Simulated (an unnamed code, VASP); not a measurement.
Si2P3: VASP beside the unnamed code

```
Si P
1.0
     4.76073    0.00000    0.00000
     0.00000    4.76073    0.00000
     0.00000    0.00000    4.76073
Si P
2 3
Cartesian
  0.0000 0.0000 0.0000
  2.3804 2.3804 2.3804
  2.3804 0.0000 0.0000
  0.0000 2.3804 0.0000
  0.0000 0.0000 2.3804
```

Alike in both runs: task relaxation of cell and atoms; functional PBE; k mesh 4 × 4 × 4; occupations gaussian, width 0.1 eV; no spin polarisation.

|  | VASP | unnamed code |
| --- | --- | --- |
| version | VASP 6.6.1 | unnamed code |
| potentials or method | VASP PAW PBE potentials, release 64 (Si, P) | scalar-relativistic, plane waves, PAW |
| plane-wave cutoff (eV) | 600 | 420 |
| valence electrons in the cell | 23 | 23 |

The unnamed code gave:

* gap on the k mesh at the Fermi level, each at its own relaxed structure (eV): none
* relaxed volume (Å³/atom): 18.12
* relaxed length of the cell vector where the two differ most in proportion (Å): 4.491

Task: What did VASP give for the same quantities?

Result: gap on the k mesh at the Fermi level, each at its own relaxed structure (eV): none; relaxed volume (Å³/atom): 18.08; relaxed length of the cell vector where the two differ most in proportion (Å): 4.488.

A gap of «none» marks a metal or a gap that the smearing closes.

Noted on VASP's run: the volume moved by over 15 %.

How long it took:

- unnamed code: 6.3 s of wall time on 1 thread of an Arm Neoverse V2, started by `dft run input.yaml --threads 1 --pin off --max-ram 2560MiB --backend cpu --events-out ev --progress --plain --runs-dir out`.

Each time is that of a single run on a host shared with other jobs, which can slow it. The unnamed code's time covers its whole relaxation, of 5 steps. The unnamed code was a development build.
